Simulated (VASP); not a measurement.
Here is a VASP 6.6.1 calculation.

INCAR

```
ALGO = Normal
EDIFF = 1E-6
ENCUT = 520
GGA = PE
ISIF = 2
ISMEAR = -1
ISPIN = 2
LASPH = True
LCHARG = False
LORBIT = 11
LREAL = Auto
LWAVE = False
MAGMOM = 0 0 0 0 0 0 0 0 0 0 0 0 0 0 0 0 1
NBANDS = 53
NELM = 150
PREC = Accurate
SIGMA = 0.02
```

The input KPOINTS:

```
k-points
0
Gamma
  2 2 2
```

File POSCAR:

```
Si16O
1.0
    0.0000000000      5.4300000000      5.4300000000
    5.4300000000      0.0000000000      5.4300000000
    5.4300000000      5.4300000000      0.0000000000
Si O
16 1
Direct
    0.0206813996     -0.0555985267     -0.0273480663
    0.1447513812      0.0483977901      0.1208471455
    0.0348710866     -0.0450368324      0.4892173112
    0.1089410681      0.1354972376      0.6098802947
   -0.0465285451      0.5333793738      0.0138213628
    0.1327624309      0.5837200737      0.1473664825
   -0.0518600368      0.5263167587      0.5224125230
    0.1500644567      0.5900828729      0.6350184162
    0.4876795580      0.0676979742     -0.0366298343
    0.6349539595      0.1329650092      0.1151565378
    0.4955985267      0.0300368324      0.4986003683
    0.6640791897      0.1329742173      0.5859944751
    0.5037016575      0.5131307551     -0.0194290976
    0.5966206262      0.7144290976      0.0700828729
    0.4996777164      0.5203222836      0.4563075506
    0.5595119705      0.6403406998      0.6246132597
    0.9350920810      0.2893646409      1.1104143646
```

Potentials or basis: VASP PAW PBE potentials, release 64 (Si, O).

The run is started by

```bash
$ cat potpaw_PBE.64/Si/POTCAR potpaw_PBE.64/O/POTCAR > POTCAR
$ mpirun -np 1 vasp_std > vasp.out
```

Question: Predict the band gap on the k mesh.

Answer: 0.53 eV.

Question: Estimate the net moment.

Answer: 0.00 μB per cell.

Question: Estimate the pressure.

Answer: 2.5 GPa.

Question: Predict the largest force.

Answer: 2.858 eV/Å.

Forces in eV/Å, atoms in the order of the input:
```
Si   1.180 -0.219  0.050
Si   0.951 -1.250  0.276
Si   0.383  0.142  0.504
Si  -0.244  0.066  0.885
Si  -1.530  0.624  0.303
Si   0.111 -0.067 -0.652
Si  -0.905  0.518 -0.275
Si   1.172 -0.808 -1.854
Si   0.298 -1.071  0.620
Si   0.149  0.754  0.453
Si  -1.107 -1.093 -1.447
Si   0.904 -0.085  0.182
Si   0.514  0.669 -0.454
Si  -0.819  0.877 -1.822
Si  -1.889 -0.052  0.136
Si   0.886  0.784  2.602
O   -0.053  0.210  0.494
```

Caveat: the k points lie up to 0.50 Å⁻¹ apart; the atoms stand as in a frame of molecular dynamics.

Time and hardware: the PBE single point behind this (17 atoms in its input) needed 8.1 min of wall time on one MPI rank of Intel Xeon 8481C. The host was shared with other jobs.
